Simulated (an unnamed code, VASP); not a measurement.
## Ti3H in VASP and in the unnamed code

The input INCAR:

```
PREC = Accurate ; ENCUT = 520
EDIFF = 1E-6 ; ISMEAR = 0
SIGMA = 0.1 ; LREAL = False
LASPH = True ; NELM = 100
ALGO = Normal ; ISIF = 2
LWAVE = False ; LCHARG = False
LDIPOL = True ; IDIPOL = 3
DIPOL = 0.5 0.5 0.311 ; GGA = PE
NBANDS = 47
```

Contents of KPOINTS:

```
Automatic mesh
0
Gamma
  6 6 1
```

Contents of POSCAR:

```
Ti3H
1.0
    4.6037402164      0.0000000000      0.0000000000
   -2.3018701082      3.9869559799      0.0000000000
    0.0000000000      0.0000000000     22.4968206792
Ti H
6 2
Direct
    0.6666666667      0.3333333333      0.1778029019
    0.3333333333      0.6666666667      0.2195747837
    0.0000000000      0.0000000000      0.2613466656
    0.6666666667      0.3333333333      0.2980472718
    0.3333333333      0.6666666667      0.3304570052
    0.0000000000      0.0000000000      0.3776898434
    0.3717347261      1.0000000000      0.4119169020
    0.6282652739      1.0000000000      0.4119169020
```

Input for the unnamed code:

```yaml
crystal:
  lattice:
    - [4.6037402164, 0.0, 0.0]
    - [-2.3018701082, 3.9869559799, 0.0]
    - [0.0, 0.0, 22.4968206792]
  atoms:
    - { symbol: Ti, position: [0.6666666667, 0.3333333333, 0.1778029019] }
    - { symbol: Ti, position: [0.3333333333, 0.6666666667, 0.2195747837] }
    - { symbol: Ti, position: [0.0, 0.0, 0.2613466656] }
    - { symbol: Ti, position: [0.6666666667, 0.3333333333, 0.2980472718] }
    - { symbol: Ti, position: [0.3333333333, 0.6666666667, 0.3304570052] }
    - { symbol: Ti, position: [0.0, 0.0, 0.3776898434] }
    - { symbol: H, position: [0.3717347261, 1.0, 0.411916902] }
    - { symbol: H, position: [0.6282652739, 1.0, 0.411916902] }
basis:
  ecutwfc: 420
kpoints:
  mp_grid: { grid: [6, 6, 1] }
hamiltonian:
  xc: pbe
  pseudopotentials: { kind: paw, paw: { folder: soft_1 } }
scf:
  occupations: { method: gaussian, width: 0.1 }
output:
  forces: true
  eigenvalues: true
efield:
  axis: 3
  dipole_correction: true
  ramp_width: 0.04
```

Alike in both runs: task single point; functional PBE; k mesh 6 × 6 × 1; occupations gaussian, width 0.1 eV; no spin polarisation.

|  | VASP | unnamed code |
| --- | --- | --- |
| version | VASP 6.6.1 | unnamed code |
| potentials or method | VASP PAW PBE potentials, release 64 (Ti_sv, H) | scalar-relativistic, plane waves, PAW |
| plane-wave cutoff (eV) | 520 | 420 |
| valence electrons in the cell | 74 | 74 |

The unnamed code gave:

| Quantity | Value |
| --- | --- |
| gap on the k mesh at the Fermi level (eV) | none |
| rms of the force components (eV/Å) | 0.528 |

Q: Which values does VASP return?

A: gap on the k mesh at the Fermi level (eV): none; rms of the force components (eV/Å): 0.525.

Atom by atom the forces differ by 0.008 eV/Å (rms over components). A gap of «none» marks a metal or a gap that the smearing closes. The functional is the same, so the differences come from potentials, cutoffs and numerics.

How long it took:

- unnamed code: 41 s of wall time on 1 thread of an Arm Neoverse V1, started by `dft run input.yaml --threads 1 --pin off --max-ram 3072MiB --backend cpu --events-out ev --progress --plain --runs-dir out`.

Each time is that of a single run on a shared host, so it is rough. A time includes anything else that the run computed. The unnamed code was a development build.
